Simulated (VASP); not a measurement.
# Li16H (a cell with a defect) in VASP: single point with PBE

Aim: the single point of Li16H (a cell with a defect) with PBE.

All numbers are computed with VASP 6.6.1; they aren't measurements. Logs are shortened: lines on timing, memory, paths and dates and some standing lists are left out, and cuts for length are marked.

### 1 The cell of the first run

The cell holds a defect, 17 atoms: a = 6.980 Å, b = 6.980 Å, c = 6.980 Å, α = 90.00°, β = 90.00°, γ = 90.00°.

### 2 Single point, PBE

File INCAR:

```
ALGO = Normal ; EDIFF = 1E-7
ENCUT = 520 ; GGA = PE
ISIF = 2 ; ISMEAR = -1
LASPH = T ; LCHARG = T
LELF = T ; LREAL = Auto
LVHAR = T ; LWAVE = F
NBANDS = 38 ; NELM = 80
PREC = Accurate ; SIGMA = 0.05
```

File KPOINTS:

```
k-points
0
Gamma
  4 4 4
```

File POSCAR:

```
Li16H
1.0
    6.9800000000      0.0000000000      0.0000000000
    0.0000000000      6.9800000000      0.0000000000
    0.0000000000      0.0000000000      6.9800000000
Li H
16 1
Direct
    0.0267075931      0.0002621777      0.0114393983
    0.4680749284      0.0002681948      0.0068868195
    0.0052273639      0.5003005731      0.0030653295
   -0.0083227794      0.0002939828      0.5009630372
    0.2517223496      0.2414259312      0.2522641834
    0.4936700573      0.5002991404     -0.0054669054
    0.5096962751      0.0002938395      0.5124962751
    0.7454361032      0.2503446991      0.2417653295
   -0.0112816619      0.5002528653      0.4909239255
    0.2517326648      0.7591396848      0.2523030086
    0.2451553009      0.2602512894      0.7334631805
    0.5071964183      0.5002452722      0.4963594556
    0.7454326648      0.7502189112      0.2418060172
    0.7527845272      0.2462843840      0.7644398281
    0.2451636103      0.7403144699      0.7334326648
    0.7527879656      0.7542760745      0.7643969914
    0.2471842407      0.0002726361      0.1528246418
```

Potentials or basis: VASP PAW PBE potentials, release 64 (Li_sv, H).

Command:

```bash
$ cat potpaw_PBE.64/Li_sv/POTCAR potpaw_PBE.64/H/POTCAR > POTCAR
$ mpirun -np 1 vasp_std > vasp.out
```

OUTCAR:

```text
EDIFF = 1E-7
   ENCUT = 520
   GGA = PE
   ISIF = 2
   ISMEAR = -1
   LASPH = T
   LREAL = Auto
   NELM = 80
   PREC = Accurate

 ion  position               nearest neighbor table
   1  0.027  0.000  0.011-
   2  0.468  0.000  0.007-
   3  0.005  0.500  0.003-
   4  0.992  0.000  0.501-
   5  0.252  0.241  0.252-
   6  0.494  0.500  0.995-
[... 9 lines left out ...]
  16  0.753  0.754  0.764-
  17  0.247  0.000  0.153-

  LATTYP: Found a simple cubic cell.
 ALAT       =     6.9800000000

  Lattice vectors:

 A1 = (   6.9800000000,   0.0000000000,   0.0000000000)
 A2 = (   0.0000000000,   6.9800000000,   0.0000000000)
 A3 = (   0.0000000000,   0.0000000000,   6.9800000000)

Analysis of symmetry for initial positions (statically):
=====================================================================
 Subroutine PRICEL returns:
 Original cell was already a primitive cell.

 Routine SETGRP: Setting up the symmetry group for a
 simple cubic supercell.

 Subroutine GETGRP returns: Found  1 space group operations
 (whereof  1 operations were pure point group operations)
 out of a pool of 48 trial point group operations.

The static configuration has the point symmetry C_1 .

Analysis of symmetry for dynamics (positions and initial velocities):
=====================================================================
 Subroutine PRICEL returns:
 Original cell was already a primitive cell.

 Routine SETGRP: Setting up the symmetry group for a
 simple cubic supercell.

 Subroutine GETGRP returns: Found  1 space group operations
 (whereof  1 operations were pure point group operations)
 out of a pool of 48 trial point group operations.

The dynamic configuration has the point symmetry C_1 .

 Subroutine INISYM returns: Found  1 space group operations
 (whereof  1 operations are pure point group operations),
 and found     1 'primitive' translations

----------------------------------------------------------------------------------------

                                     Primitive cell

  volume of cell :     340.0684

  direct lattice vectors                    reciprocal lattice vectors
     6.980000000  0.000000000  0.000000000     0.143266476  0.000000000  0.000000000
     0.000000000  6.980000000  0.000000000     0.000000000  0.143266476  0.000000000
     0.000000000  0.000000000  6.980000000     0.000000000  0.000000000  0.143266476

  length of vectors
     6.980000000  6.980000000  6.980000000     0.143266476  0.143266476  0.143266476

  position of ions in fractional coordinates (direct lattice)
     0.026707593  0.000262178  0.011439398
     0.468074928  0.000268195  0.006886819
     0.005227364  0.500300573  0.003065329
     0.991677221  0.000293983  0.500963037
     0.251722350  0.241425931  0.252264183
     0.493670057  0.500299140  0.994533095
[... 9 lines left out ...]
     0.752787966  0.754276074  0.764396991
     0.247184241  0.000272636  0.152824642

  ion indices of the primitive-cell ions
   primitive index   ion index
                 1           1
                 2           2
                 3           3
                 4           4
                 5           5
                 6           6
[... 9 lines left out ...]
                16          16
                17          17

----------------------------------------------------------------------------------------

 KPOINTS: k-points

Automatic generation of k-mesh.
 Grid dimensions read from file:
 generate k-points for:    4    4    4

 Generating k-lattice:

  Cartesian coordinates                     Fractional coordinates (reciprocal lattice)
     0.035816619  0.000000000  0.000000000     0.250000000  0.000000000  0.000000000
     0.000000000  0.035816619  0.000000000     0.000000000  0.250000000  0.000000000
     0.000000000  0.000000000  0.035816619     0.000000000  0.000000000  0.250000000

  Length of vectors
     0.035816619  0.035816619  0.035816619

  Shift w.r.t. Gamma in fractional coordinates (k-lattice)
     0.000000000  0.000000000  0.000000000

 Subroutine IBZKPT returns following result:
 ===========================================

 Found     36 irreducible k-points:

 Following reciprocal coordinates:
            Coordinates               Weight
  0.000000  0.000000  0.000000      1.000000
  0.250000  0.000000  0.000000      2.000000
  0.000000  0.250000  0.000000      2.000000
  0.000000  0.000000  0.250000      2.000000
  0.500000  0.000000  0.000000      1.000000
  0.000000  0.500000  0.000000      1.000000
[... 16 lines left out ...]
  0.250000  0.250000  0.250000      2.000000
 -0.250000  0.250000  0.250000      2.000000
 [... further k-points ...]
   k-points           NKPTS =     36   k-points in BZ     NKDIM =     36   number of bands    NBANDS=     38
   number of dos      NEDOS =    301   number of ions     NIONS =     17
   total plane-waves  NPLWV = 157464
   dimension x,y,z NGX =    54 NGY =   54 NGZ =   54
   dimension x,y,z NGXF=   108 NGYF=  108 NGZF=  108
   ions per type =              16   1
   NGX,Y,Z   is equivalent  to a cutoff of  12.86, 12.86, 12.86 a.u.
   NGXF,Y,Z  is equivalent  to a cutoff of  25.72, 25.72, 25.72 a.u.
 SYSTEM =  unknown system
   PREC   = accura    normal or accurate (medium, high low for compatibility)
   ISTART =      0    job   : 0-new  1-cont  2-samecut
   ICHARG =      2    charge: 1-file 2-atom 10-const
   ISPIN  =      1    spin polarized calculation?
   LNONCOLLINEAR =      F non collinear calculations
   LSORBIT =      F    spin-orbit coupling
   LASPH  =      T    aspherical Exc in radial PAW
   ENCUT  =  520.0 eV  38.22 Ry    6.18 a.u.  12.98 12.98 12.98*2*pi/ulx,y,z
   NELM   =     80;   NELMIN=  2; NELMDL= -5     # of ELM steps
   EDIFF  = 0.1E-06   stopping-criterion for ELM
   LREAL  =      T    real-space projection
   EDIFFG = 0.1E-05   stopping-criterion for IOM
   NSW    =      0    number of steps for IOM
   IBRION =     -1    ionic relax: 0-MD 1-quasi-New 2-CG
   NFREE  =      0    steps in history (QN), initial steepest desc. (CG)
   ISIF   =      2    stress and relaxation
   ISYM   =      2    0-nonsym 1-usesym 2-fastsym
   POTIM  = 0.5000    time-step for ionic-motion
   TEBEG  =    0.0;   TEEND  =   0.0 temperature during run
   PSTRESS=    0.0 pullay stress
   NELECT =      49.0000    total number of electrons
   NUPDOWN=      -1.0000    fix difference up-down
   EMIN   =  10.00;   EMAX   =-10.00  energy-range for DOS
   EFERMI =   0.00;   METHOD = LEGACY
   ISMEAR =    -1;   SIGMA  =   0.05  broadening in eV -4-tet -1-fermi 0-gaus
   EFERMI_NEDOS =   21; number of points for ismear=-14 and -15
   IALGO  =     38    algorithm
   IMIX   =      4    mixing-type and parameters
     AMIX     =   0.40;   BMIX     =  1.00
     AMIX_MAG =   1.60;   BMIX_MAG =  1.00
  volume/ion in A,a.u.               =      20.00       134.99
  Fermi-wavevector in a.u.,A,eV,Ry     =   0.858258  1.621873 10.022155  0.736608
  Thomas-Fermi vector in A             =   1.975436
   LORBIT       =      0    0 simple, 1 ext, 2 COOP (PROOUT), +10 PAW based schemes
   GGA     = PE    functional components
   LHFCALC =     F    Hartree Fock is set to
   AEXX    =    0.0000 exact exchange contribution
   IVDW    =     0    specifies the selected vdW correction
   LEPSILON=     F    determine dielectric tensor
   LRPA    =     F    only Hartree local field effects (RPA)
 non-spin polarized calculation
  energy-cutoff  :      520.00
  volume of cell :      340.07
 maximum number of plane-waves:      9183
 NGX is ok and might be reduce to    54

 number of electron      48.9999989 magnetization

 Free energy of the ion-electron system (eV)
  ---------------------------------------------------
  ext. energy  EPLUGINS =         0.00000000
  ---------------------------------------------------
  free energy    TOTEN  =       -34.21842339 eV

  energy without entropy =      -34.12783553  energy(sigma->0) =      -34.17312946

 E-fermi :   0.5546     XC(G=0):  -6.9655

 val. band max:        0.5502941665   @ k =   0.5000   0.2500   0.0000
 cond. band min:       0.5589762509   @ k =   0.2500   0.5000   0.2500
 fundamental gap:      0.0086820844
 Fermi energy:         0.5545829343

 k-point     1 :       0.0000    0.0000    0.0000
  band No.  band energies     occupation
      1     -46.1976      2.00000
      2     -46.1898      2.00000
      3     -46.1046      2.00000
      4     -46.1029      2.00000
      5     -46.0763      2.00000
      6     -46.0741      2.00000
[... 28 lines left out ...]
     35       3.5868      0.00000
     36       3.7802      0.00000

 k-point     2 :       0.2500    0.0000    0.0000
  band No.  band energies     occupation
      1     -46.1975      2.00000
      2     -46.1899      2.00000
      3     -46.1046      2.00000
      4     -46.1029      2.00000
      5     -46.0763      2.00000
      6     -46.0742      2.00000
[... 28 lines left out ...]
     35       3.7956      0.00000
     36       3.9773      0.00000

 k-point     3 :       0.0000    0.2500    0.0000
  band No.  band energies     occupation
      1     -46.1976      2.00000
      2     -46.1898      2.00000
      3     -46.1045      2.00000
      4     -46.1030      2.00000
      5     -46.0761      2.00000
      6     -46.0744      2.00000
[... 28 lines left out ...]
     35       3.7895      0.00000
     36       4.1123      0.00000
[... 742 lines left out ...]
 k-point    23 :       0.2500    0.2500    0.2500
  band No.  band energies     occupation
      1     -46.1975      2.00000
      2     -46.1899      2.00000
      3     -46.1045      2.00000
      4     -46.1030      2.00000
      5     -46.0759      2.00000
      6     -46.0744      2.00000
[... 28 lines left out ...]
     35       3.7024      0.00000
     36       4.1542      0.00000

 k-point    24 :      -0.2500    0.2500    0.2500
  band No.  band energies     occupation
      1     -46.1975      2.00000
      2     -46.1899      2.00000
      3     -46.1045      2.00000
      4     -46.1030      2.00000
      5     -46.0759      2.00000
      6     -46.0744      2.00000
[... 28 lines left out ...]
     35       3.6928      0.00000
     36       4.1708      0.00000

 [... further k-points ...]

 [bands above 36 left out]

------------------------ aborting loop because EDIFF is reached ----------------------------------------

  FORCE on cell =-STRESS in cart. coord.  units (eV):
  Direction    XX          YY          ZZ          XY          YZ          ZX
  --------------------------------------------------------------------------------------
  -------------------------------------------------------------------------------------
  Total       -1.3954528     -1.3544187     -1.5517714     -0.0029134     -0.0000619      0.0876860
  in kB       -6.5744505     -6.3811251     -7.3109204     -0.0137259     -0.0002918      0.4131184
  external PRESSURE =      -6.7554986 kB  Pullay stress =       0.0000000 kB

 VOLUME and BASIS-vectors are now :
 -----------------------------------------------------------------------------
  energy-cutoff  :      520.00
  volume of cell :      340.07
      direct lattice vectors                 reciprocal lattice vectors
     6.980000000  0.000000000  0.000000000     0.143266476  0.000000000  0.000000000
     0.000000000  6.980000000  0.000000000     0.000000000  0.143266476  0.000000000
     0.000000000  0.000000000  6.980000000     0.000000000  0.000000000  0.143266476

 POSITION                                       TOTAL-FORCE (eV/Angst)
 -----------------------------------------------------------------------------------
      0.18642      0.00183      0.07985        -0.002302     -0.000395     -0.010687
      3.26716      0.00187      0.04807        -0.001039      0.000453     -0.005369
      0.03649      3.49210      0.02140        -0.004923     -0.000967     -0.003468
      6.92191      0.00205      3.49672        -0.011573     -0.000547      0.016235
      1.75702      1.68515      1.76080        -0.001918     -0.002370      0.002646
      3.44582      3.49209      6.94184         0.001923      0.000621      0.004777
[... 9 lines left out ...]
      5.25446      5.26485      5.33549         0.000071      0.005745      0.002850
      1.72535      0.00190      1.06672         0.020031      0.000098     -0.009693
 -----------------------------------------------------------------------------------
    total drift:                                0.000275     -0.000455     -0.009841

  FREE ENERGIE OF THE ION-ELECTRON SYSTEM (eV)
  ---------------------------------------------------
  free  energy   TOTEN  =       -34.2184233915 eV

  energy  without entropy=      -34.1278355334  energy(sigma->0) =      -34.17312946
```

Run time: 8.4 min. Hardware: 1 thread of AMD EPYC 9R45 (Zen 5), shared host; peak memory 0.5 GiB.

What came out:

```yaml
Free_energy: -34.2184 eV
Largest_force: 0.022 eV/Å
Band_gap_on_the_k_mesh: zero (an odd number of electrons rules out a gap without spin polarisation)
```

Forces on the atoms (eV/Å):
```
Li  -0.002  0.000 -0.011
Li  -0.001  0.000 -0.005
Li  -0.005 -0.001 -0.003
Li  -0.012 -0.001  0.016
Li  -0.002 -0.002  0.003
Li   0.002  0.001  0.005
Li  -0.005  0.000 -0.004
Li   0.002 -0.008  0.001
Li  -0.003  0.001  0.000
Li  -0.002  0.002  0.002
Li   0.000  0.002  0.000
Li   0.007  0.001  0.002
Li   0.002  0.007  0.001
Li  -0.001 -0.005  0.001
Li   0.000 -0.002  0.001
Li   0.000  0.006  0.003
H    0.020  0.000 -0.010
```

Caveat: the cutoff is under 1.25 times the usual one of these potentials, so pressure, stress and relaxed cells hold a basis-set (Pulay) error.
